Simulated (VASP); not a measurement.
# MgSe: elastic constants with PBEsol

Crystal: MgSe.

```
Mg Se
1.0
     4.21950    0.00000    0.00000
    -2.10975    3.65419    0.00000
     0.00000    0.00000    6.78470
Mg Se
2 2
Direct
  0.66667 0.33333 0.49766
  0.33333 0.66667 0.99766
  0.66667 0.33333 0.87734
  0.33333 0.66667 0.37734
```

| Item | Value |
| --- | --- |
| Program | VASP 6.6.1 |
| Task | elastic constants |
| Functional | PBEsol |
| Potentials or basis | VASP PAW PBE potentials, release 64 (Mg, Se) |
| Cutoff | 600 eV |
| k mesh | 6 × 6 × 4 |
| Occupations | gaussian, width 0.01 eV |
| Spin | no spin polarisation |
| Dipole correction | no |
| Ions in elastic constants | relaxed |
| Further INCAR settings | ALGO = Normal; EDIFF = 1e-08; NBANDS = 16; IBRION = 6; POTIM = 0.015; NSW = 1; ISIF = 3 |

- Elastic constants C11, C12, C44: 70, 41, 14 GPa
- Voigt bulk modulus: 48 GPa
- Highest phonon frequency at Γ, LO-TO splitting left out: 289 cm⁻¹

Phonon frequencies in cm⁻¹ (negative: imaginary):
```
              q point                              frequencies
(0.000, 0.000, 0.000)  0 0 0 54 54 160 261 269 269 273 273 289
```

Elastic tensor in Voigt notation (GPa, in the Cartesian axes of the cell as first typed):
```
70 41 36  0  0  0
41 70 36  0  0  0
36 36 69  0  0  0
 0  0  0 14  0  0
 0  0  0  0 14  0
 0  0  0  0  0 14
```

Clamped-ion elastic tensor (GPa):
```
 95  30  20   0   0   0
 30  95  20   0   0   0
 20  20 102   0   0   0
  0   0   0  21   0   0
  0   0   0   0  21   0
  0   0   0   0   0  33
```

Wall time 42 min on 1 thread of Oxide Virtual Turin-like Processor (shared host), peak memory 0.41 GiB.

Caveat: the PAW data sets were made with another functional, which shifts forces and pressure a little.
